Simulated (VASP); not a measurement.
# K3HF4 (P1) in VASP: single point with PBE

Aim: the single point of K3HF4 with PBE.

Program: VASP 6.6.1. These are calculated values, not measurements. Logs are shortened: lines on timing, memory, paths and dates and some standing lists are left out, and cuts for length are marked.

### Step 1. The cell of the first run

The typed cell holds 8 atoms: a = 3.410 Å, b = 3.600 Å, c = 11.506 Å, α = 90.14°, β = 90.63°, γ = 89.72°.

### Step 2. Single point, PBE

Contents of INCAR:

```
SYSTEM = K3HF4
ALGO = Normal
EDIFF = 1E-6
ENCUT = 1350
GGA = PE
GGA_COMPAT = .False.
ISIF = 2
ISMEAR = 0
LASPH = .True.
LCHARG = .False.
LREAL = .False.
LWAVE = .False.
NBANDS = 38
NELM = 120
PREC = Accurate
SIGMA = 0.1
```

Contents of KPOINTS:

```
k-points
0
Gamma
  4 4 1
  0 0 0
```

Contents of POSCAR:

```
K3HF4
1.0
    3.4101023998      0.0087228016     -0.0191170067
    0.0086269631      3.5996487623     -0.0044006513
   -0.0626642341     -0.0140064881     11.5058167299
K H F
3 1 4
Direct
   -0.0042040712     -0.0582711978      0.6983188866
    0.0050318068     -0.0658564189      0.2675126502
    0.0014016684      0.4368328376     -0.0205232956
    0.4965522680      0.4384800233      0.5013237579
    0.5077796480      0.4340839766      0.1569600814
    0.5001737365      0.4356054106      0.4092434672
    0.5000601145     -0.0627043587      0.8758544310
    0.4932048289      0.4418297270      0.6113100214
```

Potentials or basis: VASP PAW PBE potentials, release 64 (K_sv, H_h, F_h).

Started as:

```bash
$ cat potpaw_PBE.64/K_sv/POTCAR potpaw_PBE.64/H_h/POTCAR potpaw_PBE.64/F_h/POTCAR > POTCAR
$ mpirun -np 1 vasp_std > vasp.out
```

OUTCAR:

```text
SYSTEM = K3HF4
   EDIFF = 1E-6
   ENCUT = 1350
   GGA = PE
   ISIF = 2
   ISMEAR = 0
   LASPH = .True.
   LREAL = .False.
   NELM = 120
   PREC = Accurate

 ion  position               nearest neighbor table
   1  0.996  0.942  0.698-   7 2.66   7 2.67   8 2.67   3 3.69   3 3.71
   2  0.005  0.934  0.268-   3 3.76   3 3.78
   3  0.001  0.437  0.979-   5 2.66   5 2.66   1 3.69   1 3.71   2 3.76   2 3.78
   4  0.497  0.438  0.501-   6 1.06
   5  0.508  0.434  0.157-   3 2.66   3 2.66
   6  0.500  0.436  0.409-   4 1.06
   7  0.500  0.937  0.876-   1 2.66   1 2.67
   8  0.493  0.442  0.611-   1 2.67

  LATTYP: Found a triclinic cell.
 ALAT       =     3.4101671402
 B/A-ratio  =     3.9031856307
 C/A-ratio  =     1.0555675549
 COS(alpha) =     0.0004218412
 COS(beta)  =     0.0049612833
 COS(gamma) =     0.5028456770

  Lattice vectors:

 A1 = (  -3.4101023998,  -0.0087228016,   0.0191170067)
 A2 = (  -6.7575405655,  -0.0034391151, -11.4675827165)
 A3 = (  -0.0086269631,  -3.5996487623,   0.0044006513)

Analysis of symmetry for initial positions (statically):
=====================================================================
 Subroutine PRICEL returns:
 Original cell was already a primitive cell.

 Routine SETGRP: Setting up the symmetry group for a
 triclinic supercell.

 Subroutine GETGRP returns: Found  1 space group operations
 (whereof  1 operations were pure point group operations)
 out of a pool of  2 trial point group operations.

The static configuration has the point symmetry C_1 .

Analysis of symmetry for dynamics (positions and initial velocities):
=====================================================================
 Subroutine PRICEL returns:
 Original cell was already a primitive cell.

 Routine SETGRP: Setting up the symmetry group for a
 triclinic supercell.

 Subroutine GETGRP returns: Found  1 space group operations
 (whereof  1 operations were pure point group operations)
 out of a pool of  2 trial point group operations.

The dynamic configuration has the point symmetry C_1 .

 Subroutine INISYM returns: Found  1 space group operations
 (whereof  1 operations are pure point group operations),
 and found     1 'primitive' translations

----------------------------------------------------------------------------------------

                                     Primitive cell

  volume of cell :     141.2305

  direct lattice vectors                    reciprocal lattice vectors
     3.410102400  0.008722802 -0.019117007     0.293257068 -0.000700872  0.001596315
     0.008626963  3.599648762 -0.004400651    -0.000708736  0.277806989  0.000334325
    -0.062664234 -0.014006488 11.505816730     0.000486978  0.000105089  0.086915341

  length of vectors
     3.410167140  3.599661790 11.505995898     0.293262250  0.277808095  0.086916769

  position of ions in fractional coordinates (direct lattice)
     0.995795929  0.941728802  0.698318887
     0.005031807  0.934143581  0.267512650
     0.001401668  0.436832838  0.979476704
     0.496552268  0.438480023  0.501323758
     0.507779648  0.434083977  0.156960081
     0.500173737  0.435605411  0.409243467
     0.500060115  0.937295641  0.875854431
     0.493204829  0.441829727  0.611310021

  ion indices of the primitive-cell ions
   primitive index   ion index
                 1           1
                 2           2
                 3           3
                 4           4
                 5           5
                 6           6
                 7           7
                 8           8

----------------------------------------------------------------------------------------

 KPOINTS: k-points

Automatic generation of k-mesh.
 Grid dimensions read from file:
 generate k-points for:    4    4    1

 Generating k-lattice:

  Cartesian coordinates                     Fractional coordinates (reciprocal lattice)
     0.073314267 -0.000175218  0.000399079     0.250000000 -0.000000000  0.000000000
    -0.000177184  0.069451747  0.000083581    -0.000000000  0.250000000  0.000000000
     0.000486978  0.000105089  0.086915341     0.000000000  0.000000000  1.000000000

  Length of vectors
     0.073315562  0.069452024  0.086916769

  Shift w.r.t. Gamma in fractional coordinates (k-lattice)
     0.000000000  0.000000000  0.000000000

 Subroutine IBZKPT returns following result:
 ===========================================

 Found     10 irreducible k-points:

 Following reciprocal coordinates:
            Coordinates               Weight
  0.000000  0.000000  0.000000      1.000000
  0.250000 -0.000000 -0.000000      2.000000
  0.500000 -0.000000 -0.000000      1.000000
  0.000000  0.250000 -0.000000      2.000000
  0.250000  0.250000 -0.000000      2.000000
  0.500000  0.250000  0.000000      2.000000
 -0.250000  0.250000 -0.000000      2.000000
  0.000000  0.500000 -0.000000      1.000000
  0.250000  0.500000 -0.000000      2.000000
  0.500000  0.500000 -0.000000      1.000000
   k-points           NKPTS =     10   k-points in BZ     NKDIM =     10   number of bands    NBANDS=     38
   number of dos      NEDOS =    301   number of ions     NIONS =      8
   total plane-waves  NPLWV = 282240
   dimension x,y,z NGX =    42 NGY =   48 NGZ =  140
   dimension x,y,z NGXF=    84 NGYF=   96 NGZF=  280
   ions per type =               3   1   4
   NGX,Y,Z   is equivalent  to a cutoff of  20.48, 22.17, 20.23 a.u.
   NGXF,Y,Z  is equivalent  to a cutoff of  40.95, 44.34, 40.46 a.u.
 SYSTEM =  K3HF4
   PREC   = accura    normal or accurate (medium, high low for compatibility)
   ISTART =      0    job   : 0-new  1-cont  2-samecut
   ICHARG =      2    charge: 1-file 2-atom 10-const
   ISPIN  =      1    spin polarized calculation?
   LNONCOLLINEAR =      F non collinear calculations
   LSORBIT =      F    spin-orbit coupling
   LASPH  =      T    aspherical Exc in radial PAW
   ENCUT  = 1350.0 eV  99.22 Ry    9.96 a.u.  10.22 10.78 34.47*2*pi/ulx,y,z
   NELM   =    120;   NELMIN=  2; NELMDL= -5     # of ELM steps
   EDIFF  = 0.1E-05   stopping-criterion for ELM
   LREAL  =      F    real-space projection
   EDIFFG = 0.1E-04   stopping-criterion for IOM
   NSW    =      0    number of steps for IOM
   IBRION =     -1    ionic relax: 0-MD 1-quasi-New 2-CG
   NFREE  =      0    steps in history (QN), initial steepest desc. (CG)
   ISIF   =      2    stress and relaxation
   ISYM   =      2    0-nonsym 1-usesym 2-fastsym
   POTIM  = 0.5000    time-step for ionic-motion
   TEBEG  =    0.0;   TEEND  =   0.0 temperature during run
   PSTRESS=    0.0 pullay stress
   NELECT =      56.0000    total number of electrons
   NUPDOWN=      -1.0000    fix difference up-down
   EMIN   =  10.00;   EMAX   =-10.00  energy-range for DOS
   EFERMI =   0.00;   METHOD = LEGACY
   ISMEAR =     0;   SIGMA  =   0.10  broadening in eV -4-tet -1-fermi 0-gaus
   EFERMI_NEDOS =   21; number of points for ismear=-14 and -15
   IALGO  =     38    algorithm
   IMIX   =      4    mixing-type and parameters
     AMIX     =   0.40;   BMIX     =  1.00
     AMIX_MAG =   1.60;   BMIX_MAG =  1.00
  volume/ion in A,a.u.               =      17.65       119.13
  Fermi-wavevector in a.u.,A,eV,Ry     =   1.202711  2.272795 19.681021  1.446514
  Thomas-Fermi vector in A             =   2.338485
   LORBIT       =      0    0 simple, 1 ext, 2 COOP (PROOUT), +10 PAW based schemes
   GGA     = PE    functional components
   LHFCALC =     F    Hartree Fock is set to
   AEXX    =    0.0000 exact exchange contribution
   IVDW    =     0    specifies the selected vdW correction
   LEPSILON=     F    determine dielectric tensor
   LRPA    =     F    only Hartree local field effects (RPA)
 non-spin polarized calculation
 Gauss-broadening in eV      SIGMA  =   0.10
  energy-cutoff  :     1350.00
  volume of cell :      141.23
 maximum number of plane-waves:     15956
 NGX is ok and might be reduce to    42

 number of electron      55.9999999 magnetization

 Free energy of the ion-electron system (eV)
  ---------------------------------------------------
  ext. energy  EPLUGINS =         0.00000000
  ---------------------------------------------------
  free energy    TOTEN  =       -33.45217975 eV

  energy without entropy =      -33.45217975  energy(sigma->0) =      -33.45217975

 E-fermi :  -1.8584     XC(G=0):  -8.0530

 val. band max:       -2.3815488996   @ k =   0.0000   0.0000   0.0000
 cond. band min:       3.0263129870   @ k =   0.0000   0.0000   0.0000
 fundamental gap:      5.4078618866
 Fermi energy:        -1.8583841494

 k-point     1 :       0.0000    0.0000    0.0000
  band No.  band energies     occupation
      1     -29.3588      2.00000
      2     -29.3061      2.00000
      3     -29.0284      2.00000
      4     -24.1979      2.00000
      5     -22.8344      2.00000
      6     -21.3194      2.00000
[... 30 lines left out ...]
     37       7.9183      0.00000
     38       8.9957      0.00000

 k-point     2 :       0.2500   -0.0000   -0.0000
  band No.  band energies     occupation
      1     -29.3164      2.00000
      2     -29.2695      2.00000
      3     -28.9910      2.00000
      4     -24.1840      2.00000
      5     -22.8369      2.00000
      6     -21.3136      2.00000
[... 30 lines left out ...]
     37       8.2853      0.00000
     38       8.3545      0.00000

 k-point     3 :       0.5000   -0.0000   -0.0000
  band No.  band energies     occupation
      1     -29.2732      2.00000
      2     -29.2324      2.00000
      3     -28.9529      2.00000
      4     -24.1704      2.00000
      5     -22.8407      2.00000
      6     -21.3108      2.00000
[... 30 lines left out ...]
     37       8.6161      0.00000
[... 207 lines left out ...]
 k-point     9 :       0.2500    0.5000   -0.0000
  band No.  band energies     occupation
      1     -29.2694      2.00000
      2     -29.2288      2.00000
      3     -28.9510      2.00000
      4     -24.1651      2.00000
      5     -22.8301      2.00000
      6     -21.2950      2.00000
[... 30 lines left out ...]
     37       8.5639      0.00000
     38       8.7577      0.00000

 k-point    10 :       0.5000    0.5000   -0.0000
  band No.  band energies     occupation
      1     -29.2345      2.00000
      2     -29.1967      2.00000
      3     -28.9170      2.00000
      4     -24.1428      2.00000
      5     -22.8013      2.00000
      6     -21.2642      2.00000
[... 30 lines left out ...]
     37       8.5336      0.00000
     38       9.4163      0.00000

------------------------ aborting loop because EDIFF is reached ----------------------------------------

  FORCE on cell =-STRESS in cart. coord.  units (eV):
  Direction    XX          YY          ZZ          XY          YZ          ZX
  --------------------------------------------------------------------------------------
  -------------------------------------------------------------------------------------
  Total       -0.0826196     -0.0763406     -0.1064623     -0.0330563      0.0338067      0.0365556
  in kB       -0.9372716     -0.8660398     -1.2077526     -0.3750043      0.3835173      0.4147017
  external PRESSURE =      -1.0036880 kB  Pullay stress =       0.0000000 kB

 VOLUME and BASIS-vectors are now :
 -----------------------------------------------------------------------------
  energy-cutoff  :     1350.00
  volume of cell :      141.23
      direct lattice vectors                 reciprocal lattice vectors
     3.410102400  0.008722802 -0.019117007     0.293257068 -0.000700872  0.001596315
     0.008626963  3.599648762 -0.004400651    -0.000708736  0.277806989  0.000334325
    -0.062664234 -0.014006488 11.505816730     0.000486978  0.000105089  0.086915341

 POSITION                                       TOTAL-FORCE (eV/Angst)
 -----------------------------------------------------------------------------------
      3.36013      3.38880      8.01155         0.000794     -0.000700     -0.004044
      0.00845      3.35889      3.07374         0.004224      0.003265      0.011619
     -0.05283      1.55874     11.26773         0.005785      0.003557     -0.003806
      1.66566      1.57568      5.75672         0.001428      0.000487      0.050750
      1.72549      1.56478      1.79434        -0.008297      0.000934     -0.002036
      1.68376      1.56666      4.69720        -0.000599     -0.000196     -0.032405
      1.65846      3.36603     10.06374        -0.000793     -0.001590      0.013125
      1.64738      1.58617      7.02225        -0.002541     -0.005757     -0.033204
 -----------------------------------------------------------------------------------
    total drift:                               -0.000178     -0.000513      0.001652

  FREE ENERGIE OF THE ION-ELECTRON SYSTEM (eV)
  ---------------------------------------------------
  free  energy   TOTEN  =       -33.4521797485 eV

  energy  without entropy=      -33.4521797485  energy(sigma->0) =      -33.45217975
```

Wall time 4.1 min (1 thread of AMD EPYC 7R43 (Zen 3), shared host); peak memory 0.66 GiB.

What came out:

- Free energy: -33.4522 eV
- Pressure: -0.1 GPa
- Largest force: 0.051 eV/Å
- Band gap on the k mesh: 5.41 eV

Forces on the atoms (eV/Å):
```
K    0.001 -0.001 -0.004
K    0.004  0.003  0.012
K    0.006  0.004 -0.004
H    0.001  0.000  0.051
F   -0.008  0.001 -0.002
F   -0.001  0.000 -0.032
F   -0.001 -0.002  0.013
F   -0.003 -0.006 -0.033
```

Caveat: the k points lie up to 0.55 Å⁻¹ apart.
